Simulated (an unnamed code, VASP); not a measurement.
# Hg: VASP beside the unnamed code

File INCAR:

```
SYSTEM = Hg
ALGO = Normal
EDIFF = 1E-6
EDIFFG = -0.01
ENCUT = 600
GGA = CA
IBRION = 2
ISIF = 3
ISMEAR = -1
LASPH = .True.
LCHARG = .False.
LREAL = .False.
LWAVE = .False.
NELM = 100
NSW = 80
PREC = Accurate
SIGMA = 0.1
```

The input KPOINTS:

```
k-points
0
Gamma
  12 12 12
  0 0 0
```

POSCAR

```
Hg
1.0
    0.0000000000      2.2595506664      2.2595506664
    2.2595506664      0.0000000000      2.2595506664
    2.2595506664      2.2595506664      0.0000000000
Hg
1
Direct
    0.0000000000      0.0000000000      0.0000000000
```

Input for the unnamed code:

```yaml
crystal:
  lattice:
    - [0.0, 2.2595506664, 2.2595506664]
    - [2.2595506664, 0.0, 2.2595506664]
    - [2.2595506664, 2.2595506664, 0.0]
  atoms:
    - { symbol: Hg, position: [0.0, 0.0, 0.0] }
hamiltonian:
  xc: lda
  pseudopotentials:
    kind: paw
    paw:
      Hg: "pseudopotentials/Hg.paw"
basis:
  ecutwfc: 420
  fft_grid_basis: typed
kpoints:
  mp_grid: { grid: [12, 12, 12], shift: [0, 0, 0] }
magnetization:
  spin_polarized: false
scf:
  occupations: { method: fermi_dirac, width: 0.1 }
relax:
  max_steps: 60
  f_tol: 0.01
  cell: {}
```

Alike in both runs: task relaxation of cell and atoms; functional LDA; k mesh 12 × 12 × 12; occupations fermi-dirac, width 0.1 eV; no spin polarisation.

|  | VASP | unnamed code |
| --- | --- | --- |
| version | VASP 6.6.1 | unnamed code |
| potentials or method | VASP PAW LDA potentials, release 64 (Hg), cutoff 600 eV | plane waves (420 eV) with PAW, scalar-relativistic |
| valence electrons in the cell | 12 | 20 |

|  | VASP | unnamed code | unnamed code less VASP |
| --- | --- | --- | --- |
| relaxed volume (Å³/atom) | 22.33 | 22.03 | -0.304 |
| relaxed cell length with the largest relative difference (Å) | 3.161 | 3.146 | -0.0144 |

LDA's correlation is that of Perdew and Zunger in VASP and of Perdew and Wang (1992) in the unnamed code. VASP's potentials hold 12 valence electrons a cell and the unnamed code's 20, so a difference there can come from the potentials and not from the codes.

Spin-orbit coupling is off throughout.

How long it took:

|  | VASP | unnamed code |
| --- | --- | --- |
| wall time | not given | 2.8 s |
| run on | 1 core | 2 threads |
| processor | Intel Xeon 6975P-C | Arm Neoverse V1 |
| launch command | `mpirun -np 1 vasp_std > vasp.out` | `dft run input.yaml --threads 2 --pin off --max-ram 5120MiB --backend cpu --events-out ev --progress --plain --runs-dir out` |

Each time is that of a single run on a host shared with other jobs, which can slow it. The unnamed code's time covers its whole relaxation, of 4 steps. The unnamed code was a development build. These times show the scale of the cost.
